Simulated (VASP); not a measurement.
# SnO2 (P4_2/mnm) in VASP: a series of runs

SnO2 is run at these levels: PBEsol, r2SCAN; tasks: single point.

Everything below comes from runs of VASP 6.6.1. Logs are shortened: lines on timing, memory, paths and dates and some standing lists are left out, and cuts for length are marked.

**1. The cell of the first run**

Symmetry: P4_2/mnm, No. 136, tetragonal system. Conventional cell: a = 4.591 Å, b = 4.591 Å, c = 3.311 Å, α = 90.00°, β = 90.00°, γ = 90.00°. Sn (site symmetry mmm) has 6 O at 2.00 to 2.07 Å within 2.6 Å. O (site symmetry m2m) has 3 Sn at 2.00 to 2.07 Å and 1 O at 2.50 Å within 2.6 Å.

**2. Single point, PBEsol**

INCAR reads:

```
SYSTEM = SnO2
PREC = Accurate ; ENCUT = 520
EDIFF = 1E-6 ; ISMEAR = -1
SIGMA = 0.05 ; LREAL = .FALSE.
LASPH = .TRUE. ; NELM = 120
ALGO = Normal ; ISIF = 2
LWAVE = .FALSE. ; LCHARG = .TRUE.
GGA = PS ; LELF = .TRUE.
LVHAR = .TRUE. ; NBANDS = 35
GGA_COMPAT = .FALSE.
```

KPOINTS reads:

```
Automatic mesh
0
G
  5 5 4
  0 0 0
```

POSCAR reads:

```
SnO2
1.0
    4.5914140000      0.0000000000      0.0000000000
    0.0000000000      4.5914140000      0.0000000000
    0.0000000000      0.0000000000      3.3109223593
Sn O
2 4
Direct
    0.0000000000      0.0000000000      0.0000000000
    0.5000000000      0.5000000000      0.5000000000
    0.3075530000      0.3075530000      0.0000000000
    0.6924470000      0.6924470000      0.0000000000
    0.1924470000      0.8075530000      0.5000000000
    0.8075530000      0.1924470000      0.5000000000
```

Potentials or basis: VASP PAW PBE potentials, release 64 (Sn_d, O).

Launch:

```console
$ cat potpaw_PBE.64/Sn_d/POTCAR potpaw_PBE.64/O/POTCAR > POTCAR
$ mpirun -np 1 vasp_std > vasp.out
```

OUTCAR:

```text
SYSTEM = SnO2
   PREC = Accurate
   ENCUT = 520
   EDIFF = 1E-6
   ISMEAR = -1
   LREAL = .FALSE.
   LASPH = .TRUE.
   NELM = 120
   ISIF = 2
   GGA = PS

 ion  position               nearest neighbor table
   1  0.000  0.000  0.000-   3 2.00   4 2.00   5 2.07   6 2.07   5 2.07   6 2.07   2 3.64   2 3.64
                             2 3.64   2 3.64   2 3.64   2 3.64   2 3.64   2 3.64
   2  0.500  0.500  0.500-   5 2.00   6 2.00   3 2.07   4 2.07   3 2.07   4 2.07   1 3.64   1 3.64
                             1 3.64   1 3.64   1 3.64   1 3.64   1 3.64   1 3.64
   3  0.308  0.308  0.000-   1 2.00   2 2.07   2 2.07
   4  0.692  0.692  0.000-   1 2.00   2 2.07   2 2.07
   5  0.192  0.808  0.500-   2 2.00   1 2.07   1 2.07
   6  0.808  0.192  0.500-   2 2.00   1 2.07   1 2.07

  LATTYP: Found a simple tetragonal cell.
 ALAT       =     4.5914140000
 C/A-ratio  =     0.7211117009

  Lattice vectors:

 A1 = (   4.5914140000,   0.0000000000,   0.0000000000)
 A2 = (   0.0000000000,   4.5914140000,   0.0000000000)
 A3 = (   0.0000000000,   0.0000000000,   3.3109223593)

Analysis of symmetry for initial positions (statically):
=====================================================================
 Subroutine PRICEL returns:
 Original cell was already a primitive cell.

 Routine SETGRP: Setting up the symmetry group for a
 simple tetragonal supercell.

 Subroutine GETGRP returns: Found 16 space group operations
 (whereof  8 operations were pure point group operations)
 out of a pool of 16 trial point group operations.

The static configuration has the point symmetry D_2h.
 The point group associated with its full space group is D_4h.

Analysis of symmetry for dynamics (positions and initial velocities):
=====================================================================
 Subroutine PRICEL returns:
 Original cell was already a primitive cell.

 Routine SETGRP: Setting up the symmetry group for a
 simple tetragonal supercell.

 Subroutine GETGRP returns: Found 16 space group operations
 (whereof  8 operations were pure point group operations)
 out of a pool of 16 trial point group operations.

The dynamic configuration has the point symmetry D_2h.
 The point group associated with its full space group is D_4h.

 Subroutine INISYM returns: Found 16 space group operations
 (whereof  8 operations are pure point group operations),
 and found     1 'primitive' translations

----------------------------------------------------------------------------------------

                                     Primitive cell

  volume of cell :      69.7978

  direct lattice vectors                    reciprocal lattice vectors
     4.591414000  0.000000000  0.000000000     0.217797829  0.000000000  0.000000000
     0.000000000  4.591414000  0.000000000     0.000000000  0.217797829  0.000000000
     0.000000000  0.000000000  3.310922359     0.000000000  0.000000000  0.302030640

  length of vectors
     4.591414000  4.591414000  3.310922359     0.217797829  0.217797829  0.302030640

  position of ions in fractional coordinates (direct lattice)
     0.000000000  0.000000000  0.000000000
     0.500000000  0.500000000  0.500000000
     0.307553000  0.307553000  0.000000000
     0.692447000  0.692447000  0.000000000
     0.192447000  0.807553000  0.500000000
     0.807553000  0.192447000  0.500000000

  ion indices of the primitive-cell ions
   primitive index   ion index
                 1           1
                 2           2
                 3           3
                 4           4
                 5           5
                 6           6

----------------------------------------------------------------------------------------

 KPOINTS: Automatic mesh

Automatic generation of k-mesh.
 Grid dimensions read from file:
 generate k-points for:    5    5    4

 Generating k-lattice:

  Cartesian coordinates                     Fractional coordinates (reciprocal lattice)
     0.043559566  0.000000000  0.000000000     0.200000000  0.000000000  0.000000000
     0.000000000  0.043559566  0.000000000     0.000000000  0.200000000  0.000000000
     0.000000000  0.000000000  0.075507660     0.000000000  0.000000000  0.250000000

  Length of vectors
     0.043559566  0.043559566  0.075507660

  Shift w.r.t. Gamma in fractional coordinates (k-lattice)
     0.000000000  0.000000000  0.000000000

 Subroutine IBZKPT returns following result:
 ===========================================

 Found     18 irreducible k-points:

 Following reciprocal coordinates:
            Coordinates               Weight
  0.000000  0.000000  0.000000      1.000000
  0.200000  0.000000  0.000000      4.000000
  0.400000  0.000000  0.000000      4.000000
  0.200000  0.200000  0.000000      4.000000
  0.400000  0.200000  0.000000      8.000000
  0.400000  0.400000  0.000000      4.000000
[... 10 lines left out ...]
  0.400000  0.200000  0.500000      8.000000
  0.400000  0.400000  0.500000      4.000000
   k-points           NKPTS =     18   k-points in BZ     NKDIM =     18   number of bands    NBANDS=     35
   number of dos      NEDOS =    301   number of ions     NIONS =      6
   total plane-waves  NPLWV =  36288
   dimension x,y,z NGX =    36 NGY =   36 NGZ =   28
   dimension x,y,z NGXF=    72 NGYF=   72 NGZF=   56
   ions per type =               2   4
   NGX,Y,Z   is equivalent  to a cutoff of  13.03, 13.03, 14.06 a.u.
   NGXF,Y,Z  is equivalent  to a cutoff of  26.07, 26.07, 28.12 a.u.
 SYSTEM =  SnO2
   PREC   = accura    normal or accurate (medium, high low for compatibility)
   ISTART =      0    job   : 0-new  1-cont  2-samecut
   ICHARG =      2    charge: 1-file 2-atom 10-const
   ISPIN  =      1    spin polarized calculation?
   LNONCOLLINEAR =      F non collinear calculations
   LSORBIT =      F    spin-orbit coupling
   LASPH  =      T    aspherical Exc in radial PAW
   ENCUT  =  520.0 eV  38.22 Ry    6.18 a.u.   8.54  8.54  6.16*2*pi/ulx,y,z
   NELM   =    120;   NELMIN=  2; NELMDL= -5     # of ELM steps
   EDIFF  = 0.1E-05   stopping-criterion for ELM
   LREAL  =      F    real-space projection
   EDIFFG = 0.1E-04   stopping-criterion for IOM
   NSW    =      0    number of steps for IOM
   IBRION =     -1    ionic relax: 0-MD 1-quasi-New 2-CG
   NFREE  =      0    steps in history (QN), initial steepest desc. (CG)
   ISIF   =      2    stress and relaxation
   ISYM   =      2    0-nonsym 1-usesym 2-fastsym
   POTIM  = 0.5000    time-step for ionic-motion
   TEBEG  =    0.0;   TEEND  =   0.0 temperature during run
   PSTRESS=    0.0 pullay stress
   NELECT =      52.0000    total number of electrons
   NUPDOWN=      -1.0000    fix difference up-down
   EMIN   =  10.00;   EMAX   =-10.00  energy-range for DOS
   EFERMI =   0.00;   METHOD = LEGACY
   ISMEAR =    -1;   SIGMA  =   0.05  broadening in eV -4-tet -1-fermi 0-gaus
   EFERMI_NEDOS =   21; number of points for ismear=-14 and -15
   IALGO  =     38    algorithm
   IMIX   =      4    mixing-type and parameters
     AMIX     =   0.40;   BMIX     =  1.00
     AMIX_MAG =   1.60;   BMIX_MAG =  1.00
  volume/ion in A,a.u.               =      11.63        78.50
  Fermi-wavevector in a.u.,A,eV,Ry     =   1.484096  2.804535 29.967386  2.202541
  Thomas-Fermi vector in A             =   2.597675
   LORBIT       =      0    0 simple, 1 ext, 2 COOP (PROOUT), +10 PAW based schemes
   GGA     = PS    functional components
   LHFCALC =     F    Hartree Fock is set to
   AEXX    =    0.0000 exact exchange contribution
   IVDW    =     0    specifies the selected vdW correction
   LEPSILON=     F    determine dielectric tensor
   LRPA    =     F    only Hartree local field effects (RPA)
 non-spin polarized calculation
  energy-cutoff  :      520.00
  volume of cell :       69.80
 maximum number of plane-waves:      1890
 NGX is ok and might be reduce to    36

 number of electron      52.0000038 magnetization

 Free energy of the ion-electron system (eV)
  ---------------------------------------------------
  ext. energy  EPLUGINS =         0.00000000
  ---------------------------------------------------
  free energy    TOTEN  =       -39.45398859 eV

  energy without entropy =      -39.45398850  energy(sigma->0) =      -39.45398854

 E-fermi :   6.9432     XC(G=0): -11.7004

 val. band max:        6.3067413587   @ k =   0.0000   0.0000   0.0000
 cond. band min:       7.5761866124   @ k =   0.0000   0.0000   0.0000
 fundamental gap:      1.2694452537
 Fermi energy:         6.9432454398

 k-point     1 :       0.0000    0.0000    0.0000
  band No.  band energies     occupation
      1     -14.7220      2.00000
      2     -13.7702      2.00000
      3     -13.6392      2.00000
      4     -13.5872      2.00000
      5     -13.5609      2.00000
      6     -13.5609      2.00000
[... 27 lines left out ...]
     34      19.0873      0.00000
     35      19.1040      0.00000

 k-point     2 :       0.2000    0.0000    0.0000
  band No.  band energies     occupation
      1     -14.6514      2.00000
      2     -13.8438      2.00000
      3     -13.6812      2.00000
      4     -13.5922      2.00000
      5     -13.5572      2.00000
      6     -13.5569      2.00000
[... 27 lines left out ...]
     34      19.0042      0.00000
     35      19.1015      0.00000

 k-point     3 :       0.4000    0.0000    0.0000
  band No.  band energies     occupation
      1     -14.4473      2.00000
      2     -14.1433      2.00000
      3     -13.6447      2.00000
      4     -13.6096      2.00000
      5     -13.5507      2.00000
      6     -13.5504      2.00000
[... 27 lines left out ...]
     34      18.9754      0.00000
     35      19.0565      0.00000
[... 495 lines left out ...]
 k-point    17 :       0.4000    0.2000    0.5000
  band No.  band energies     occupation
      1     -14.5561      2.00000
      2     -14.4321      2.00000
      3     -13.8410      2.00000
      4     -13.6103      2.00000
      5     -13.3843      2.00000
      6     -13.3789      2.00000
[... 27 lines left out ...]
     34      18.4325      0.00000
     35      18.8131      0.00000

 k-point    18 :       0.4000    0.4000    0.5000
  band No.  band energies     occupation
      1     -14.4361      2.00000
      2     -14.2805      2.00000
      3     -14.0620      2.00000
      4     -13.8479      2.00000
      5     -13.3697      2.00000
      6     -13.3681      2.00000
[... 27 lines left out ...]
     34      17.8366      0.00000
     35      19.4967      0.00000

------------------------ aborting loop because EDIFF is reached ----------------------------------------

  FORCE on cell =-STRESS in cart. coord.  units (eV):
  Direction    XX          YY          ZZ          XY          YZ          ZX
  --------------------------------------------------------------------------------------
  -------------------------------------------------------------------------------------
  Total        5.4613783      5.4613783      0.4020248      0.0000000      0.0000000      0.0000000
  in kB      125.3634505    125.3634505      9.2282954      0.0000000      0.0000000      0.0000000
  external PRESSURE =      86.6517321 kB  Pullay stress =       0.0000000 kB

 VOLUME and BASIS-vectors are now :
 -----------------------------------------------------------------------------
  energy-cutoff  :      520.00
  volume of cell :       69.80
      direct lattice vectors                 reciprocal lattice vectors
     4.591414000  0.000000000  0.000000000     0.217797829  0.000000000  0.000000000
     0.000000000  4.591414000  0.000000000     0.000000000  0.217797829  0.000000000
     0.000000000  0.000000000  3.310922359     0.000000000  0.000000000  0.302030640

 POSITION                                       TOTAL-FORCE (eV/Angst)
 -----------------------------------------------------------------------------------
      0.00000      0.00000      0.00000         0.000000      0.000000      0.000000
      2.29571      2.29571      1.65546         0.000000      0.000000      0.000000
      1.41210      1.41210      0.00000        -0.001196     -0.001196      0.000000
      3.17931      3.17931      0.00000         0.001196      0.001196      0.000000
      0.88360      3.70781      1.65546         0.001196     -0.001196      0.000000
      3.70781      0.88360      1.65546        -0.001196      0.001196      0.000000
 -----------------------------------------------------------------------------------
    total drift:                                0.000000      0.000000      0.000000

  FREE ENERGIE OF THE ION-ELECTRON SYSTEM (eV)
  ---------------------------------------------------
  free  energy   TOTEN  =       -39.4539885861 eV

  energy  without entropy=      -39.4539884981  energy(sigma->0) =      -39.45398854
```

It took 55 s on 1 thread of Intel Xeon 8481C, shared host; peak memory 0.19 GiB.

What came out:

```
Free energy            : -39.4540 eV
Pressure               : 8.7 GPa
Band gap on the k mesh : 1.27 eV
```

Caveat: the k points lie up to 0.47 Å⁻¹ apart; the PAW data sets were made with another functional, which shifts forces and pressure a little; spin-orbit coupling is left out, which moves the levels of the heavy elements.

**3. Single point, r2SCAN**

Changes to POSCAR since step 2:

```diff
@@ -4,3 +4,3 @@
     0.0000000000      4.5914140000      0.0000000000
-    0.0000000000      0.0000000000      3.3109223593
+    0.0000000000      0.0000000000      3.3109220000
 Sn O
```

INCAR.step1 reads:

```
PREC = Accurate
ENCUT = 580
ISMEAR = -1
SIGMA = 0.05
LREAL = False
LASPH = True
NELM = 120
NBANDS = 35
GGA = PE
ALGO = Normal
EDIFF = 1E-5
LWAVE = True
LCHARG = False
GGA_COMPAT = False
```

INCAR.step2 reads:

```
PREC = Accurate
ENCUT = 580
EDIFF = 1E-6
ISMEAR = -1
SIGMA = 0.05
LREAL = False
LASPH = True
NELM = 120
ALGO = Normal
ISIF = 2
LWAVE = False
LCHARG = False
METAGGA = R2SCAN
LMIXTAU = True
NBANDS = 35
ISTART = 1
GGA_COMPAT = False
```

KPOINTS reads:

```
regular mesh
0
Gamma
  4 4 2
```

Potentials or basis: VASP PAW PBE potentials, release 64 (Sn_d, O).

Launch:

```console
$ cat potpaw_PBE.64/Sn_d/POTCAR potpaw_PBE.64/O/POTCAR > POTCAR
$ cp INCAR.step1 INCAR
$ mpirun -np 1 vasp_std > vasp.out
$ cp INCAR.step2 INCAR
$ mpirun -np 1 vasp_std > vasp.out
```

Run time: 2.1 min. Hardware: 1 thread of Intel Xeon 8481C, shared host; peak memory 0.2 GiB.

It converged, with:

| Property | Result |
| --- | --- |
| Free energy | -84.1036 eV |
| Pressure | 8.3 GPa |
| Largest force | 0.212 eV/Å |
| Band gap on the k mesh | 2.07 eV |

Forces on the atoms (eV/Å):
```
Sn   0.000  0.000  0.000
Sn   0.000  0.000  0.000
O   -0.150 -0.150  0.000
O    0.150  0.150  0.000
O    0.150 -0.150  0.000
O   -0.150  0.150  0.000
```

Stress tensor (GPa, compression positive):
```
10.76  0.00  0.00
 0.00 10.76  0.00
 0.00  0.00  3.42
```

Levels at points of the mesh, in eV from the valence-band top:
| k point | band 24 | band 25 | band 26 | band 27 | band 28 | band 29 |
| --- | --- | --- | --- | --- | --- | --- |
| (0.00, 0.00, 0.00) | -0.70 | -0.70 | 0.00 | 2.07 | 6.44 | 6.78 |
| (0.50, 0.00, 0.00) | -1.24 | -0.58 | -0.58 | 5.34 | 5.34 | 7.52 |
| (0.50, 0.50, 0.00) | -1.42 | -0.78 | -0.78 | 5.60 | 5.60 | 8.20 |
| (0.00, 0.00, 0.50) | -1.77 | -1.28 | -1.28 | 7.25 | 7.25 | 10.94 |
| (0.50, 0.00, 0.50) | -1.07 | -0.44 | -0.44 | 7.65 | 7.65 | 9.47 |
| (0.50, 0.50, 0.50) | -0.90 | -0.75 | -0.75 | 6.06 | 6.06 | 9.83 |

Caveat: the k points lie up to 0.95 Å⁻¹ apart; the PAW data sets were made with another functional, which shifts forces and pressure a little; spin-orbit coupling is left out, which moves the levels of the heavy elements.
